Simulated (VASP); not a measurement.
# Fe (Im-3m) in VASP: notebook

Fe is run at these levels: PBE; tasks: relaxation of cell and atoms, single point.

Everything below comes from runs of VASP 6.6.1. Logs are shortened: lines on timing, memory, paths and dates and some standing lists are left out, and cuts for length are marked.

## 1. The cell of the first run

The structure is cubic, space group Im-3m (No. 229). Conventional cell: a = 2.866 Å, b = 2.866 Å, c = 2.866 Å, α = 90.00°, β = 90.00°, γ = 90.00°. Within 3.3 Å of Fe (site symmetry m-3m) lie 14 Fe at 2.48 to 2.87 Å.

## 2. Relaxation of cell and atoms, PBE

INCAR reads:

```
  ALGO = Normal
  EDIFF = 1E-7
  EDIFFG = -0.01
  ENCUT = 600
  GGA = PE
  IBRION = 2
  ISIF = 3
  ISMEAR = -1
  LASPH = T
  LCHARG = F
  LREAL = F
  LWAVE = F
  NELM = 60
  NSW = 80
  PREC = Accurate
  SIGMA = 0.1
```

KPOINTS reads:

```
k-points
0
Gamma
  15 15 15
```

POSCAR reads:

```
Fe
1.0
   -1.4332500000      1.4332500000      1.4332500000
    1.4332500000     -1.4332500000      1.4332500000
    1.4332500000      1.4332500000     -1.4332500000
Fe
1
Direct
    0.0000000000      0.0000000000      0.0000000000
```

Potentials or basis: VASP PAW PBE potentials, release 64 (Fe).

Run with:

```bash
$ cat potpaw_PBE.64/Fe/POTCAR > POTCAR
$ mpirun -np 1 vasp_std > vasp.out
```

OUTCAR:

```text
EDIFF = 1E-7
   EDIFFG = -0.01
   ENCUT = 600
   GGA = PE
   IBRION = 2
   ISIF = 3
   ISMEAR = -1
   LASPH = T
   LREAL = F
   NELM = 60
   NSW = 80
   PREC = Accurate

 ion  position               nearest neighbor table
   1  0.000  0.000  0.000-

  LATTYP: Found a body centered cubic cell.
 ALAT       =     2.8665000000

  Lattice vectors:

 A1 = (  -1.4332500000,   1.4332500000,   1.4332500000)
 A2 = (   1.4332500000,  -1.4332500000,   1.4332500000)
 A3 = (   1.4332500000,   1.4332500000,  -1.4332500000)

Analysis of symmetry for initial positions (statically):
=====================================================================
 Subroutine PRICEL returns:
 Original cell was already a primitive cell.

 Routine SETGRP: Setting up the symmetry group for a
 body centered cubic supercell.

 Subroutine GETGRP returns: Found 48 space group operations
 (whereof 48 operations were pure point group operations)
 out of a pool of 48 trial point group operations.

The static configuration has the point symmetry O_h .

Analysis of symmetry for dynamics (positions and initial velocities):
=====================================================================
 Subroutine PRICEL returns:
 Original cell was already a primitive cell.

 Routine SETGRP: Setting up the symmetry group for a
 body centered cubic supercell.

 Subroutine GETGRP returns: Found 48 space group operations
 (whereof 48 operations were pure point group operations)
 out of a pool of 48 trial point group operations.

The dynamic configuration has the point symmetry O_h .

 Subroutine INISYM returns: Found 48 space group operations
 (whereof 48 operations are pure point group operations),
 and found     1 'primitive' translations

----------------------------------------------------------------------------------------

                                     Primitive cell

  volume of cell :      11.7768

  direct lattice vectors                    reciprocal lattice vectors
    -1.433250000  1.433250000  1.433250000     0.000000000  0.348857492  0.348857492
     1.433250000 -1.433250000  1.433250000     0.348857492  0.000000000  0.348857492
     1.433250000  1.433250000 -1.433250000     0.348857492  0.348857492  0.000000000

  length of vectors
     2.482461820  2.482461820  2.482461820     0.493358996  0.493358996  0.493358996

  position of ions in fractional coordinates (direct lattice)
     0.000000000  0.000000000  0.000000000

  ion indices of the primitive-cell ions
   primitive index   ion index
                 1           1

----------------------------------------------------------------------------------------

 KPOINTS: k-points

Automatic generation of k-mesh.
 Grid dimensions read from file:
 generate k-points for:   15   15   15

 Generating k-lattice:

  Cartesian coordinates                     Fractional coordinates (reciprocal lattice)
     0.000000000  0.023257166  0.023257166     0.066666667  0.000000000  0.000000000
     0.023257166  0.000000000  0.023257166     0.000000000  0.066666667  0.000000000
     0.023257166  0.023257166  0.000000000     0.000000000  0.000000000  0.066666667

  Length of vectors
     0.032890600  0.032890600  0.032890600

  Shift w.r.t. Gamma in fractional coordinates (k-lattice)
     0.000000000  0.000000000  0.000000000

 Subroutine IBZKPT returns following result:
 ===========================================

 Found    120 irreducible k-points:

 Following reciprocal coordinates:
            Coordinates               Weight
  0.000000  0.000000  0.000000      1.000000
  0.066667  0.000000  0.000000     12.000000
  0.133333  0.000000  0.000000     12.000000
  0.200000  0.000000  0.000000     12.000000
  0.266667  0.000000  0.000000     12.000000
  0.333333  0.000000  0.000000     12.000000
[... 16 lines left out ...]
  0.333333  0.200000  0.000000     48.000000
  0.400000  0.200000  0.000000     24.000000
 [... further k-points ...]
   k-points           NKPTS =    120   k-points in BZ     NKDIM =    120   number of bands    NBANDS=      8
   number of dos      NEDOS =    301   number of ions     NIONS =      1
   total plane-waves  NPLWV =   8000
   dimension x,y,z NGX =    20 NGY =   20 NGZ =   20
   dimension x,y,z NGXF=    40 NGYF=   40 NGZF=   40
   ions per type =               1
   NGX,Y,Z   is equivalent  to a cutoff of  13.39, 13.39, 13.39 a.u.
   NGXF,Y,Z  is equivalent  to a cutoff of  26.79, 26.79, 26.79 a.u.
 SYSTEM =  unknown system
   PREC   = accura    normal or accurate (medium, high low for compatibility)
   ISTART =      0    job   : 0-new  1-cont  2-samecut
   ICHARG =      2    charge: 1-file 2-atom 10-const
   ISPIN  =      1    spin polarized calculation?
   LNONCOLLINEAR =      F non collinear calculations
   LSORBIT =      F    spin-orbit coupling
   LASPH  =      T    aspherical Exc in radial PAW
   ENCUT  =  600.0 eV  44.10 Ry    6.64 a.u.   4.96  4.96  4.96*2*pi/ulx,y,z
   NELM   =     60;   NELMIN=  2; NELMDL= -5     # of ELM steps
   EDIFF  = 0.1E-06   stopping-criterion for ELM
   LREAL  =      F    real-space projection
   EDIFFG = -.1E-01   stopping-criterion for IOM
   NSW    =     80    number of steps for IOM
   IBRION =      2    ionic relax: 0-MD 1-quasi-New 2-CG
   NFREE  =      1    steps in history (QN), initial steepest desc. (CG)
   ISIF   =      3    stress and relaxation
   ISYM   =      2    0-nonsym 1-usesym 2-fastsym
   POTIM  = 0.5000    time-step for ionic-motion
   TEBEG  =    0.0;   TEEND  =   0.0 temperature during run
   PSTRESS=    0.0 pullay stress
   NELECT =       8.0000    total number of electrons
   NUPDOWN=      -1.0000    fix difference up-down
   EMIN   =  10.00;   EMAX   =-10.00  energy-range for DOS
   EFERMI =   0.00;   METHOD = LEGACY
   ISMEAR =    -1;   SIGMA  =   0.10  broadening in eV -4-tet -1-fermi 0-gaus
   EFERMI_NEDOS =   21; number of points for ismear=-14 and -15
   IALGO  =     38    algorithm
   IMIX   =      4    mixing-type and parameters
     AMIX     =   0.40;   BMIX     =  1.00
     AMIX_MAG =   1.60;   BMIX_MAG =  1.00
  volume/ion in A,a.u.               =      11.78        79.47
  Fermi-wavevector in a.u.,A,eV,Ry     =   1.439117  2.719537 28.178465  2.071059
  Thomas-Fermi vector in A             =   2.558009
   LORBIT       =      0    0 simple, 1 ext, 2 COOP (PROOUT), +10 PAW based schemes
   GGA     = PE    functional components
   LHFCALC =     F    Hartree Fock is set to
   AEXX    =    0.0000 exact exchange contribution
   IVDW    =     0    specifies the selected vdW correction
   LEPSILON=     F    determine dielectric tensor
   LRPA    =     F    only Hartree local field effects (RPA)
 conjugate gradient relaxation of ions
 non-spin polarized calculation
  energy-cutoff  :      600.00
  volume of cell :       11.78
 maximum number of plane-waves:       406
   NGX =  9   NGY =  9   NGZ =  9

--------------------------------------- Ionic step        1  -------------------------------------------

 number of electron       7.9999998 magnetization

 Free energy of the ion-electron system (eV)
  ---------------------------------------------------
  ext. energy  EPLUGINS =         0.00000000
  ---------------------------------------------------
  free energy    TOTEN  =        -7.71788396 eV

  energy without entropy =       -7.59537381  energy(sigma->0) =       -7.65662888

------------------------ aborting loop because EDIFF is reached ----------------------------------------

  FORCE on cell =-STRESS in cart. coord.  units (eV):
  Direction    XX          YY          ZZ          XY          YZ          ZX
  --------------------------------------------------------------------------------------
  -------------------------------------------------------------------------------------
  Total       -1.6842362     -1.6842362     -1.6842362      0.0000000     -0.0000000      0.0000000
  in kB     -229.1330532   -229.1330532   -229.1330532      0.0000000     -0.0000000      0.0000000
  external PRESSURE =    -229.1330532 kB  Pullay stress =       0.0000000 kB
[... 195 lines left out ...]
  energy  without entropy=       -7.7143060247  energy(sigma->0) =       -7.76676569

--------------------------------------- Ionic step        7  -------------------------------------------

 number of electron       7.9999995 magnetization

 Free energy of the ion-electron system (eV)
  ---------------------------------------------------
  ext. energy  EPLUGINS =         0.00000000
  ---------------------------------------------------
  free energy    TOTEN  =        -7.81926163 eV

  energy without entropy =       -7.71465482  energy(sigma->0) =       -7.76695822

 E-fermi :   6.7181     XC(G=0): -13.6079

 val. band max:        6.7122391010   @ k =   0.3333   0.1333   0.0667
 cond. band min:       6.7277441956   @ k =   0.2000   0.1333   0.1333
 fundamental gap:      0.0155050947
 Fermi energy:         6.7180888293

 k-point     1 :       0.0000    0.0000    0.0000
  band No.  band energies     occupation
      1      -2.1670      2.00000
      2       4.9370      2.00000
      3       4.9370      2.00000
      4       4.9370      2.00000
      5       6.6766      1.20475
      6       6.6766      1.20474
      7      32.3582      0.00000
      8      32.3582      0.00000
[... 243 lines left out ...]
 k-point    24 :       0.4000    0.2000    0.0000
  band No.  band energies     occupation
      1       2.6415      2.00000
      2       3.7253      2.00000
      3       4.8104      2.00000
      4       6.6319      1.40628
      5       7.1610      0.02356
      6      11.2871      0.00000
      7      15.3637      0.00000
      8      20.4668      0.00000

 [... further k-points ...]

------------------------ aborting loop because EDIFF is reached ----------------------------------------

  FORCE on cell =-STRESS in cart. coord.  units (eV):
  Direction    XX          YY          ZZ          XY          YZ          ZX
  --------------------------------------------------------------------------------------
  -------------------------------------------------------------------------------------
  Total        0.0017615      0.0017615      0.0017615      0.0000000      0.0000000     -0.0000000
  in kB        0.2686172      0.2686172      0.2686172      0.0000000      0.0000000     -0.0000000
  external PRESSURE =       0.2686172 kB  Pullay stress =       0.0000000 kB
[... 16 lines left out ...]
  FREE ENERGIE OF THE ION-ELECTRON SYSTEM (eV)
  ---------------------------------------------------
  free  energy   TOTEN  =        -7.8192616254 eV

  energy  without entropy=       -7.7146548180  energy(sigma->0) =       -7.76695822

 reached required accuracy - stopping structural energy minimisation
```

Run time: 85 s. Hardware: 1 thread of AMD EPYC 7R13, shared host; peak memory 0.11 GiB.

What came out:

```
Free energy                            : -7.8193 eV
Relaxed volume                         : 10.51 Å³/atom
Relaxed cell                           : a = 2.390 Å, b = 2.390 Å, c = 2.390 Å, α = 109.47°, β = 109.47°, γ = 109.47°
Space group after relaxing (to 0.05 Å) : Im-3m (No. 229)
Energy gained by relaxing              : 101.4 meV/atom
Ionic steps                            : 7
Pressure after relaxing                : 0.0 GPa
Band gap on the k mesh                 : zero (band 4 reaches 7.67 eV, above the bottom of band 5 at 5.80 eV)
```

Step by step:
```csv
step,energy change (eV),largest force (eV/Å),pressure (GPa),volume (Å³)
1,0.0000,0.0000,-22.91,11.78
2,0.0908,0.0000,51.16,9.13
3,-0.1013,0.0000,-0.96,10.55
4,-0.1014,0.0000,-0.18,10.51
5,-0.1014,0.0000,0.43,10.49
6,-0.1013,0.0000,-0.52,10.53
7,-0.1014,0.0000,0.03,10.51
```

Final structure:
```cif
data_structure
_symmetry_space_group_name_H-M 'P 1'
_symmetry_Int_Tables_number 1
_cell_length_a 2.3898
_cell_length_b 2.3898
_cell_length_c 2.3898
_cell_angle_alpha 109.471
_cell_angle_beta 109.471
_cell_angle_gamma 109.471
_cell_volume 10.51
loop_
_atom_site_label
_atom_site_type_symbol
_atom_site_fract_x
_atom_site_fract_y
_atom_site_fract_z
_atom_site_occupancy
Fe1 Fe 0.00000 0.00000 0.00000 1
```

Caveat: the volume moved by -11 % from the deposited cell, more than functionals usually miss; the run has no spin polarisation.

## 3. Single point, PBE, collinear spin, ferromagnetic start

This run uses another cell than the first one, of 11.36 Å³/atom, 0.965 times its volume.

INCAR reads:

```
PREC = Accurate ; ENCUT = 520
EDIFF = 1E-6 ; ISMEAR = -1
SIGMA = 0.05 ; LREAL = False
LASPH = True ; NELM = 150
ALGO = Normal ; ISIF = 2
LWAVE = False ; LCHARG = False
ISPIN = 2 ; MAGMOM = 2.5
LORBIT = 11 ; LMAXMIX = 4
GGA = PE ; NBANDS = 14
```

KPOINTS reads:

```
regular mesh
0
Gamma
  15 15 15
```

POSCAR reads:

```
Fe
1.0
   -1.4163059769      1.4163059769      1.4163059769
    1.4163059769     -1.4163059769      1.4163059769
    1.4163059769      1.4163059769     -1.4163059769
Fe
1
Direct
    0.0000000000      0.0000000000      0.0000000000
```

Potentials or basis: VASP PAW PBE potentials, release 64 (Fe).

Run with:

```bash
$ cat potpaw_PBE.64/Fe/POTCAR > POTCAR
$ mpirun -np 1 vasp_std > vasp.out
```

Run time: 51 s. Hardware: 1 thread of AMD EPYC 7R13, shared host; peak memory 0.11 GiB.

The run converged. Its results:

| Quantity | Value |
| --- | --- |
| Free energy | -8.2476 eV |
| Pressure | 0.0 GPa |
| Net moment | 2.19 μB per cell |
| Site moments | Fe +2.19 μB |
| Valence electrons inside the program's atomic spheres | Fe 7.27 |

Levels at points of the mesh, in eV from the Fermi level:
Spin up:
| k point | band 2 | band 3 | band 4 | band 5 | band 6 | band 7 | band 8 | band 9 |
| --- | --- | --- | --- | --- | --- | --- | --- | --- |
| (0.00, 0.00, 0.00) | -2.32 | -2.32 | -2.32 | -1.11 | -1.11 | 25.01 | 25.01 | 25.01 |
Spin down:
| k point | band 1 | band 2 | band 3 | band 4 | band 5 | band 6 |
| --- | --- | --- | --- | --- | --- | --- |
| (0.00, 0.00, 0.00) | -8.28 | -0.40 | -0.40 | -0.40 | 1.65 | 1.65 |

## 4. Single point, PBE, collinear spin, antiferromagnetic start

This run uses another cell than the first one: it holds 2 atoms, not 1.

INCAR reads:

```
ALGO = Normal
EDIFF = 1E-6
ENCUT = 520
GGA = PE
ISIF = 2
ISMEAR = -1
ISPIN = 2
LASPH = True
LCHARG = True
LELF = True
LMAXMIX = 4
LORBIT = 11
LREAL = False
LVHAR = True
LWAVE = False
MAGMOM = 2.5 -2.5
NBANDS = 19
NELM = 150
PREC = Accurate
SIGMA = 0.05
```

KPOINTS reads:

```
k-points
0
Gamma
  11 11 11
```

POSCAR reads:

```
Fe
1.0
    2.7915030892      0.0000000000      0.0000000000
    0.0000000000      2.7915030892      0.0000000000
    0.0000000000      0.0000000000      2.7915030892
Fe
2
Direct
    0.0000000000      0.0000000000      0.0000000000
    0.5000000000      0.5000000000      0.5000000000
```

Run with:

```bash
$ cat potpaw_PBE.64/Fe/POTCAR > POTCAR
$ mpirun -np 1 vasp_std > vasp.out
```

Run time: 76 s. Hardware: 1 thread of AMD EPYC 7R13, shared host; peak memory 0.14 GiB.

The run converged. Its results:

- Free energy: -15.6293 eV
- Pressure: -0.2 GPa
- Band gap on the k mesh: zero (filled and empty bands overlap)
- Net moment: 0.00 μB per cell
- Site moments: Fe +1.25, -1.25 μB
- Valence electrons inside the program's atomic spheres: Fe 7.36

Levels at points of the mesh, in eV from the Fermi level:
Spin up:
| k point | band 6 | band 7 | band 8 | band 9 | band 10 | band 11 |
| --- | --- | --- | --- | --- | --- | --- |
| (0.00, 0.00, 0.00) | -1.80 | 0.08 | 0.08 | 1.06 | 1.06 | 1.06 |
Spin down:
```csv
k point,band 4,band 5,band 6,band 7,band 8,band 9,band 10,band 11,band 12,band 13
"(0.00, 0.00, 0.00)",-1.80,-1.80,-1.80,0.08,0.08,1.06,1.06,1.06,10.22,10.22
```

## 5. Relaxation of cell and atoms, PBE, collinear spin, ferromagnetic start

INCAR reads:

```
SYSTEM = Fe
PREC     = Accurate       ! precision mode
ENCUT    = 600            ! plane-wave cutoff, eV
EDIFF    = 1E-6           ! SCF threshold, eV
ISMEAR   = -1             ! smearing method
SIGMA    = 0.05           ! smearing width, eV
LREAL    = .False.        ! projectors in reciprocal space
LASPH    = .True.         ! aspherical terms in the spheres
NELM     = 150            ! most SCF steps
ALGO     = Normal         ! electronic algorithm
ISIF     = 3              ! what is computed and relaxed
LWAVE    = .False.        ! write WAVECAR
LCHARG   = .False.        ! write CHGCAR
ISPIN    = 2              ! spin polarisation
MAGMOM   = 2.5            ! initial moments
LORBIT   = 11             ! projections on sites
LMAXMIX  = 4              ! l up to which the mixer works
GGA      = PE             ! functional
IBRION   = 2              ! ionic algorithm
NSW      = 80             ! ionic steps
EDIFFG   = -0.01          ! ionic threshold
```

KPOINTS reads:

```
Automatic mesh
0
Gamma
  15 15 15
  0 0 0
```

POSCAR reads:

```
Fe
1.0
   -1.4332500000      1.4332500000      1.4332500000
    1.4332500000     -1.4332500000      1.4332500000
    1.4332500000      1.4332500000     -1.4332500000
Fe
1
Direct
    0.0000000000      0.0000000000      0.0000000000
```

Run with:

```bash
$ cat potpaw_PBE.64/Fe/POTCAR > POTCAR
$ mpirun -np 1 vasp_std > vasp.out
```

It took 1.7 min on 1 thread of AMD EPYC 7R13, shared host; peak memory 0.13 GiB.

Results (log left out):

| Quantity | Value |
| --- | --- |
| Free energy | -8.2474 eV |
| Relaxed volume | 11.35 Å³/atom |
| Relaxed cell | a = 2.452 Å, b = 2.452 Å, c = 2.452 Å, α = 109.47°, β = 109.47°, γ = 109.47° |
| Space group after relaxing (to 0.05 Å) | Im-3m (No. 229) |
| Energy gained by relaxing | 9.1 meV/atom |
| Ionic steps | 3 |
| Pressure after relaxing | 0.0 GPa |
| Net moment | 2.19 μB per cell |
| Site moments | Fe +2.19 μB |
| Valence electrons inside the program's atomic spheres | Fe 7.27 |

The path:
```tsv
step	energy change (eV)	largest force (eV/Å)	pressure (GPa)	volume (Å³)
1	0.0000	0.0000	-6.54	11.78
2	-0.0012	0.0000	6.88	10.98
3	-0.0091	0.0000	-0.02	11.35
```

Final structure:
```
CELL_PARAMETERS angstrom
-1.41582 1.41582 1.41582
1.41582 -1.41582 1.41582
1.41582 1.41582 -1.41582
ATOMIC_POSITIONS crystal
Fe 0.00000 0.00000 0.00000
```

Levels at points of the mesh, in eV from the Fermi level:
Spin up:
```
           k point  band 3  band 4  band 5  band 6  band 7  band 8
(0.00, 0.00, 0.00)   -2.32   -2.32   -1.11   -1.11   25.02   25.02
```
Spin down:
```csv
k point,band 1,band 2,band 3,band 4,band 5,band 6,band 7
"(0.00, 0.00, 0.00)",-8.29,-0.41,-0.41,-0.41,1.65,1.65,24.76
```

[end of part 1 of 2]
